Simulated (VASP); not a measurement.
# HfC3 (Pm-3m) in VASP: a series of runs

Runs on HfC3. Level: PBE. Tasks: relaxation of cell and atoms, single point.

Program: VASP 6.6.1. These are calculated values, not measurements. Logs are shortened: lines on timing, memory, paths and dates and some standing lists are left out, and cuts for length are marked.

## 1. The cell of the first run

The structure is cubic, space group Pm-3m (No. 221). Conventional cell: a = 3.766 Å, b = 3.766 Å, c = 3.766 Å, α = 90.00°, β = 90.00°, γ = 90.00°. Hf (site symmetry m-3m) has 6 C at 1.88 Å within 2.5 Å. Within 2.5 Å of C (site symmetry 4/mmm) lie 2 Hf at 1.88 Å.

## 2. Relaxation of cell and atoms, PBE

Contents of INCAR:

```
ALGO = Normal ; EDIFF = 1E-7
EDIFFG = -0.04 ; ENCUT = 600
GGA = PE ; GGA_COMPAT = False
IBRION = 2 ; ISIF = 3
ISMEAR = 0 ; LASPH = True
LCHARG = False ; LREAL = False
LWAVE = False ; NELM = 120
NELMIN = 4 ; NSW = 90
PREC = Accurate ; SIGMA = 0.1
```

Contents of KPOINTS:

```
k-points
0
Gamma
  4 4 4
```

Contents of POSCAR:

```
HfC3
1.0
    3.7657064437      0.0000000000      0.0000000000
    0.0000000000      3.7657064437      0.0000000000
    0.0000000000      0.0000000000      3.7657064437
Hf C
1 3
Direct
    0.0000000000      0.0000000000      0.0000000000
    0.5000000000      0.0000000000      0.0000000000
    0.0000000000      0.5000000000      0.0000000000
    0.0000000000      0.0000000000      0.5000000000
```

Potentials or basis: VASP PAW PBE potentials, release 64 (Hf_pv, C).

Launch:

```sh
cat potpaw_PBE.64/Hf_pv/POTCAR potpaw_PBE.64/C/POTCAR > POTCAR
mpirun -np 1 vasp_std > vasp.out
```

OUTCAR:

```text
EDIFF = 1E-7
   EDIFFG = -0.04
   ENCUT = 600
   GGA = PE
   IBRION = 2
   ISIF = 3
   ISMEAR = 0
   LASPH = True
   LREAL = False
   NELM = 120
   NELMIN = 4
   NSW = 90
   PREC = Accurate

 ion  position               nearest neighbor table
   1  0.000  0.000  0.000-   2 1.88   3 1.88   4 1.88   4 1.88   3 1.88   2 1.88
   2  0.500  0.000  0.000-   1 1.88   1 1.88
   3  0.000  0.500  0.000-   1 1.88   1 1.88
   4  0.000  0.000  0.500-   1 1.88   1 1.88

  LATTYP: Found a simple cubic cell.
 ALAT       =     3.7657064437

  Lattice vectors:

 A1 = (   3.7657064437,   0.0000000000,   0.0000000000)
 A2 = (   0.0000000000,   3.7657064437,   0.0000000000)
 A3 = (   0.0000000000,   0.0000000000,   3.7657064437)

Analysis of symmetry for initial positions (statically):
=====================================================================
 Subroutine PRICEL returns:
 Original cell was already a primitive cell.

 Routine SETGRP: Setting up the symmetry group for a
 simple cubic supercell.

 Subroutine GETGRP returns: Found 48 space group operations
 (whereof 48 operations were pure point group operations)
 out of a pool of 48 trial point group operations.

The static configuration has the point symmetry O_h .

Analysis of symmetry for dynamics (positions and initial velocities):
=====================================================================
 Subroutine PRICEL returns:
 Original cell was already a primitive cell.

 Routine SETGRP: Setting up the symmetry group for a
 simple cubic supercell.

 Subroutine GETGRP returns: Found 48 space group operations
 (whereof 48 operations were pure point group operations)
 out of a pool of 48 trial point group operations.

The dynamic configuration has the point symmetry O_h .

 Subroutine INISYM returns: Found 48 space group operations
 (whereof 48 operations are pure point group operations),
 and found     1 'primitive' translations

----------------------------------------------------------------------------------------

                                     Primitive cell

  volume of cell :      53.3998

  direct lattice vectors                    reciprocal lattice vectors
     3.765706444  0.000000000  0.000000000     0.265554423  0.000000000  0.000000000
     0.000000000  3.765706444  0.000000000     0.000000000  0.265554423  0.000000000
     0.000000000  0.000000000  3.765706444     0.000000000  0.000000000  0.265554423

  length of vectors
     3.765706444  3.765706444  3.765706444     0.265554423  0.265554423  0.265554423

  position of ions in fractional coordinates (direct lattice)
     0.000000000  0.000000000  0.000000000
     0.500000000  0.000000000  0.000000000
     0.000000000  0.500000000  0.000000000
     0.000000000  0.000000000  0.500000000

  ion indices of the primitive-cell ions
   primitive index   ion index
                 1           1
                 2           2
                 3           3
                 4           4

----------------------------------------------------------------------------------------

 KPOINTS: k-points

Automatic generation of k-mesh.
 Grid dimensions read from file:
 generate k-points for:    4    4    4

 Generating k-lattice:

  Cartesian coordinates                     Fractional coordinates (reciprocal lattice)
     0.066388606  0.000000000  0.000000000     0.250000000  0.000000000  0.000000000
     0.000000000  0.066388606  0.000000000     0.000000000  0.250000000  0.000000000
     0.000000000  0.000000000  0.066388606     0.000000000  0.000000000  0.250000000

  Length of vectors
     0.066388606  0.066388606  0.066388606

  Shift w.r.t. Gamma in fractional coordinates (k-lattice)
     0.000000000  0.000000000  0.000000000

 Subroutine IBZKPT returns following result:
 ===========================================

 Found     10 irreducible k-points:

 Following reciprocal coordinates:
            Coordinates               Weight
  0.000000  0.000000  0.000000      1.000000
  0.250000  0.000000  0.000000      6.000000
  0.500000  0.000000  0.000000      3.000000
  0.250000  0.250000  0.000000     12.000000
  0.500000  0.250000  0.000000     12.000000
  0.500000  0.500000  0.000000      3.000000
  0.250000  0.250000  0.250000      8.000000
  0.500000  0.250000  0.250000     12.000000
  0.500000  0.500000  0.250000      6.000000
  0.500000  0.500000  0.500000      1.000000
   k-points           NKPTS =     10   k-points in BZ     NKDIM =     10   number of bands    NBANDS=     15
   number of dos      NEDOS =    301   number of ions     NIONS =      4
   total plane-waves  NPLWV =  27000
   dimension x,y,z NGX =    30 NGY =   30 NGZ =   30
   dimension x,y,z NGXF=    60 NGYF=   60 NGZF=   60
   ions per type =               1   3
   NGX,Y,Z   is equivalent  to a cutoff of  13.24, 13.24, 13.24 a.u.
   NGXF,Y,Z  is equivalent  to a cutoff of  26.49, 26.49, 26.49 a.u.
 SYSTEM =  unknown system
   PREC   = accura    normal or accurate (medium, high low for compatibility)
   ISTART =      0    job   : 0-new  1-cont  2-samecut
   ICHARG =      2    charge: 1-file 2-atom 10-const
   ISPIN  =      1    spin polarized calculation?
   LNONCOLLINEAR =      F non collinear calculations
   LSORBIT =      F    spin-orbit coupling
   LASPH  =      T    aspherical Exc in radial PAW
   ENCUT  =  600.0 eV  44.10 Ry    6.64 a.u.   7.52  7.52  7.52*2*pi/ulx,y,z
   NELM   =    120;   NELMIN=  4; NELMDL= -5     # of ELM steps
   EDIFF  = 0.1E-06   stopping-criterion for ELM
   LREAL  =      F    real-space projection
   EDIFFG = -.4E-01   stopping-criterion for IOM
   NSW    =     90    number of steps for IOM
   IBRION =      2    ionic relax: 0-MD 1-quasi-New 2-CG
   NFREE  =      1    steps in history (QN), initial steepest desc. (CG)
   ISIF   =      3    stress and relaxation
   ISYM   =      2    0-nonsym 1-usesym 2-fastsym
   POTIM  = 0.5000    time-step for ionic-motion
   TEBEG  =    0.0;   TEEND  =   0.0 temperature during run
   PSTRESS=    0.0 pullay stress
   NELECT =      22.0000    total number of electrons
   NUPDOWN=      -1.0000    fix difference up-down
   EMIN   =  10.00;   EMAX   =-10.00  energy-range for DOS
   EFERMI =   0.00;   METHOD = LEGACY
   ISMEAR =     0;   SIGMA  =   0.10  broadening in eV -4-tet -1-fermi 0-gaus
   EFERMI_NEDOS =   21; number of points for ismear=-14 and -15
   IALGO  =     38    algorithm
   IMIX   =      4    mixing-type and parameters
     AMIX     =   0.40;   BMIX     =  1.00
     AMIX_MAG =   1.60;   BMIX_MAG =  1.00
  volume/ion in A,a.u.               =      13.35        90.09
  Fermi-wavevector in a.u.,A,eV,Ry     =   1.218155  2.301979 20.189711  1.483902
  Thomas-Fermi vector in A             =   2.353451
   LORBIT       =      0    0 simple, 1 ext, 2 COOP (PROOUT), +10 PAW based schemes
   GGA     = PE    functional components
   LHFCALC =     F    Hartree Fock is set to
   AEXX    =    0.0000 exact exchange contribution
   IVDW    =     0    specifies the selected vdW correction
   LEPSILON=     F    determine dielectric tensor
   LRPA    =     F    only Hartree local field effects (RPA)
 conjugate gradient relaxation of ions
 non-spin polarized calculation
 Gauss-broadening in eV      SIGMA  =   0.10
  energy-cutoff  :      600.00
  volume of cell :       53.40
 maximum number of plane-waves:      1803
   NGX = 15   NGY = 15   NGZ = 15

--------------------------------------- Ionic step        1  -------------------------------------------

 number of electron      21.9999999 magnetization

 Free energy of the ion-electron system (eV)
  ---------------------------------------------------
  ext. energy  EPLUGINS =         0.00000000
  ---------------------------------------------------
  free energy    TOTEN  =       -21.56841733 eV

  energy without entropy =      -21.54991423  energy(sigma->0) =      -21.55916578

 E-fermi :   2.0831     XC(G=0): -10.1069

 val. band max:        2.0568932129   @ k =   0.5000   0.2500   0.0000
 cond. band min:       2.1510752961   @ k =   0.5000   0.5000   0.0000
 fundamental gap:      0.0941820832
 Fermi energy:         2.0830622208

 k-point     1 :       0.0000    0.0000    0.0000
  band No.  band energies     occupation
      1     -26.1494      2.00000
      2     -26.1494      2.00000
      3     -26.1494      2.00000
      4      -9.8212      2.00000
      5      -7.5494      2.00000
      6      -7.5494      2.00000
      7       1.3359      2.00000
      8       1.3359      2.00000
      9       1.3359      2.00000
     10       3.1945      0.00000
     11       3.1945      0.00000
     12       3.1945      0.00000
     13       5.6899      0.00000
     14       5.6899      0.00000
     15       5.6899      0.00000
[... 258 lines left out ...]
 POSITION                                       TOTAL-FORCE (eV/Angst)
 -----------------------------------------------------------------------------------
      0.00000      0.00000      0.00000        -0.000000      0.000000      0.000000
      2.18703      0.00000      0.00000        -0.000000      0.000000      0.000000
     -0.00000      2.18703      0.00000         0.000000     -0.000000      0.000000
     -0.00000     -0.00000      2.18703         0.000000      0.000000      0.000000
 -----------------------------------------------------------------------------------
    total drift:                                0.000000      0.000000      0.000000

  FREE ENERGIE OF THE ION-ELECTRON SYSTEM (eV)
  ---------------------------------------------------
  free  energy   TOTEN  =       -26.1951683791 eV

  energy  without entropy=      -26.1892120517  energy(sigma->0) =      -26.19219022

--------------------------------------- Ionic step        4  -------------------------------------------

 number of electron      22.0000001 magnetization

 Free energy of the ion-electron system (eV)
  ---------------------------------------------------
  ext. energy  EPLUGINS =         0.00000000
  ---------------------------------------------------
  free energy    TOTEN  =       -26.19588501 eV

  energy without entropy =      -26.18959286  energy(sigma->0) =      -26.19273894

 E-fermi :  -0.5997     XC(G=0):  -8.2305

 val. band max:       -0.6455847566   @ k =   0.5000   0.0000   0.0000
 cond. band min:      -0.5368516988   @ k =   0.5000   0.0000   0.0000
 fundamental gap:      0.1087330578
 Fermi energy:        -0.5996834881

 k-point     1 :       0.0000    0.0000    0.0000
  band No.  band energies     occupation
      1     -28.8860      2.00000
      2     -28.8860      2.00000
      3     -28.8860      2.00000
      4     -10.7002      2.00000
      5      -8.9439      2.00000
      6      -8.9439      2.00000
      7      -1.2385      2.00000
      8      -1.2385      2.00000
      9      -1.2385      2.00000
     10       0.7012      0.00000
     11       0.7012      0.00000
     12       0.7012      0.00000
     13       1.5044      0.00000
     14       1.5045      0.00000
     15       1.5045      0.00000
[... 182 lines left out ...]
 POSITION                                       TOTAL-FORCE (eV/Angst)
 -----------------------------------------------------------------------------------
      0.00000      0.00000      0.00000        -0.000000     -0.000000      0.000000
      2.18095      0.00000      0.00000         0.000000      0.000000      0.000000
     -0.00000      2.18095      0.00000         0.000000      0.000000      0.000000
     -0.00000     -0.00000      2.18095         0.000000      0.000000      0.000000
 -----------------------------------------------------------------------------------
    total drift:                                0.000000      0.000000      0.000000

  FREE ENERGIE OF THE ION-ELECTRON SYSTEM (eV)
  ---------------------------------------------------
  free  energy   TOTEN  =       -26.1958850142 eV

  energy  without entropy=      -26.1895928627  energy(sigma->0) =      -26.19273894

 reached required accuracy - stopping structural energy minimisation
```

Run time: 56 s. Hardware: 1 thread of Intel Xeon (Emerald Rapids), shared host; peak memory 0.17 GiB.

Results:

* Free energy: -26.1959 eV
* Relaxed volume: 20.75 Å³/atom
* Relaxed cell: a = 4.362 Å, b = 4.362 Å, c = 4.362 Å, α = 90.00°, β = 90.00°, γ = 90.00°
* Space group after relaxing (to 0.1 Å): Pm-3m (No. 221)
* Energy gained by relaxing: 1156.9 meV/atom
* Ionic steps: 4
* Pressure after relaxing: 0.2 GPa
* Band gap on the k mesh: zero (bands 11 and 12 overlap by 3.42 eV)

Step by step:
```tsv
step	energy change (eV)	largest force (eV/Å)	pressure (GPa)	volume (Å³)
1	0.0000	0.0000	64.12	53.40
2	-3.5141	0.0000	-12.93	106.25
3	-4.6268	0.0000	-0.49	83.69
4	-4.6275	0.0000	0.17	82.99
```

Final structure:
```
Hf C
1.0
     4.36190    0.00000    0.00000
     0.00000    4.36190    0.00000
     0.00000    0.00000    4.36190
Hf C
1 3
Direct
  0.00000 0.00000 0.00000
  0.50000 0.00000 0.00000
  0.00000 0.50000 0.00000
  0.00000 0.00000 0.50000
```

Levels at points of the mesh, in eV from the Fermi level:
```
           k point  band 9  band 10  band 11  band 12  band 13  band 14
(0.00, 0.00, 0.00)   -0.64     1.30     1.30     1.30     2.10     2.10
(0.50, 0.00, 0.00)   -0.49    -0.05    -0.05     0.06     0.88     1.91
(0.50, 0.50, 0.00)   -2.14    -0.41    -0.41     0.53     0.53     0.89
(0.50, 0.50, 0.50)   -2.27    -2.27    -2.12    -2.12     2.60     2.60
```

Caveat: the k points lie up to 0.36 Å⁻¹ apart in the final cell, too coarse for converged energies and pressures of a metal; the volume moved by over 15 % at a fixed basis, so the end points are rough; spin-orbit coupling is left out, which moves the levels of the heavy elements.

## 3. Single point, PBE

This run uses another cell than the first one, of 20.38 Å³/atom.

Contents of INCAR:

```
PREC     = Accurate       # precision mode
ENCUT    = 600            # plane-wave cutoff, eV
EDIFF    = 1E-6           # SCF threshold, eV
ISMEAR   = 0              # smearing method
SIGMA    = 0.1            # smearing width, eV
LREAL    = False          # projectors in reciprocal space
LASPH    = True           # aspherical terms in the spheres
NELM     = 120            # most SCF steps
ALGO     = Normal         # electronic algorithm
ISIF     = 2              # what is computed and relaxed
LWAVE    = False          # write WAVECAR
LCHARG   = False          # write CHGCAR
GGA      = PE             # functional
NBANDS   = 19             # bands
GGA_COMPAT= False
```

Contents of KPOINTS:

```
Automatic mesh
0
Gamma
  10 10 10
```

Contents of POSCAR:

```
HfC3
1.0
    4.3362178274      0.0000000000      0.0000000000
    0.0000000000      4.3362178274      0.0000000000
    0.0000000000      0.0000000000      4.3362178274
Hf C
1 3
Direct
    0.0000000000      0.0000000000      0.0000000000
    0.5000000000      0.0000000000      0.0000000000
    0.0000000000      0.5000000000      0.0000000000
    0.0000000000      0.0000000000      0.5000000000
```

Potentials or basis: VASP PAW PBE potentials, release 64 (Hf_pv, C).

Launch:

```sh
cat potpaw_PBE.64/Hf_pv/POTCAR potpaw_PBE.64/C/POTCAR > POTCAR
mpirun -np 1 vasp_std > vasp.out
```

It took 95 s on 1 thread of Intel Xeon 8481C, shared host; peak memory 0.27 GiB.

The run converged. Its results:

```
Free energy            : -26.1947 eV
Pressure               : 0.8 GPa
Band gap on the k mesh : zero (bands 11 and 12 overlap by 3.53 eV)
```

Levels at points of the mesh, in eV from the Fermi level:
```
           k point  band 7  band 8  band 9  band 10  band 11  band 12  band 13  band 14  band 15  band 16
(0.00, 0.00, 0.00)   -0.67   -0.67   -0.67     1.28     1.28     1.28     2.09     2.09     2.09     3.85
(0.50, 0.00, 0.00)   -2.60   -0.56   -0.56    -0.07    -0.07     0.03     0.85     1.90     1.90     3.94
(0.50, 0.50, 0.00)   -2.96   -2.50   -2.27    -0.48    -0.48     0.50     0.50     0.88     2.59     7.08
(0.50, 0.50, 0.50)   -3.44   -2.37   -2.37    -2.37    -2.25    -2.25     2.61     2.61     2.61     7.18
```

Caveat: spin-orbit coupling is left out, which moves the levels of the heavy elements.

(Continued in part 2 of 2.)

The gap in the log of VASP goes by the Fermi energy; the results here count the filled bands.